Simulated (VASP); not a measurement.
Sr3Ca:

```
CELL_PARAMETERS angstrom
0.00000 4.73000 4.73000
4.73000 0.00000 4.73000
4.73000 4.73000 0.00000
ATOMIC_POSITIONS crystal
Ca 0.00000 0.00000 0.00000
Sr 0.50000 0.50000 0.50000
Sr 0.25000 0.25000 0.25000
Sr 0.75000 0.75000 0.75000
```

```yaml
Program: VASP 6.6.1
Task: relaxation of cell and atoms
Functional: LDA
Potentials_or_basis: VASP PAW LDA potentials, release 64 (Ca_sv, Sr_sv)
Cutoff: 500 eV
k_mesh: 5 × 5 × 5
Occupations: methfessel-paxton, width 0.05 eV
Spin: no spin polarisation
```

At the start: pressure -2.0 GPa; volume 52.91 Å³/atom.

Where does the relaxation end?

Over 4 steps the energy falls by 59.3 meV/atom and the volume is 44.68 Å³/atom (-15.6 %); space group Fm-3m (No. 225, to 0.1 Å) before and after.

The path:
```tsv
step	energy change (eV)	largest force (eV/Å)	pressure (GPa)	volume (Å³)
1	0.0000	0.0000	-2.05	211.65
2	-0.1957	0.0000	-0.99	191.62
3	-0.2362	0.0000	-0.16	180.66
4	-0.2372	0.0000	0.01	178.72
```

Final structure:
```cif
data_structure
_symmetry_space_group_name_H-M 'P 1'
_symmetry_Int_Tables_number 1
_cell_length_a 6.3225
_cell_length_b 6.3225
_cell_length_c 6.3225
_cell_angle_alpha 60.000
_cell_angle_beta 60.000
_cell_angle_gamma 60.000
_cell_volume 178.72
loop_
_atom_site_label
_atom_site_type_symbol
_atom_site_fract_x
_atom_site_fract_y
_atom_site_fract_z
_atom_site_occupancy
Ca1 Ca 0.00000 0.00000 0.00000 1
Sr1 Sr 0.50000 0.50000 0.50000 1
Sr2 Sr 0.25000 0.25000 0.25000 1
Sr3 Sr 0.75000 0.75000 0.75000 1
```

Caveat: the volume moved by over 15 % at a fixed basis, so the end points are rough.

The LDA cell relaxation behind this (4 atoms in its input) took 3.8 min of wall time on one MPI rank of Intel Xeon 8259CL. The command was `mpirun -np 1 vasp_std > vasp.out`. The host was shared, so the time is rough.
